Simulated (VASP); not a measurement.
Here is a VASP 6.6.1 calculation.

INCAR

```
PREC = Accurate ; ENCUT = 520
EDIFF = 1E-6 ; ISMEAR = 0
SIGMA = 0.15 ; LREAL = False
LASPH = True ; NELM = 100
ALGO = Normal ; ISIF = 2
LWAVE = False ; LCHARG = False
NBANDS = 11
```

Contents of KPOINTS:

```
Automatic mesh
0
Gamma
  24 24 24
```

File POSCAR:

```
Ni
1.0
    0.0000000000      1.6770265810      1.6770265810
    1.6770265810      0.0000000000      1.6770265810
    1.6770265810      1.6770265810      0.0000000000
Ni
1
Direct
    0.0000000000      0.0000000000      0.0000000000
```

Potentials or basis: VASP PAW LDA potentials, release 64 (Ni).

Command:

```sh
$ cat potpaw_LDA.64/Ni/POTCAR > POTCAR
$ mpirun -np 1 vasp_std > vasp.out
```

Problem. What does it give for the pressure?

Solution. 16.9 GPa.

Problem. Predict the band gap on the k mesh.

Solution. Zero (band 5 reaches 11.31 eV, above the bottom of band 6 at 10.12 eV).

Caveat: the run has no spin polarisation. Spin polarisation is off, so any magnetic state and its effect on volume and gap are missing.

Run time: the LDA single point behind this took 34 s of wall time on one MPI rank of Intel Xeon Platinum 8259CL (Skylake/Cascade Lake). The host was shared with other jobs, which can slow a run.
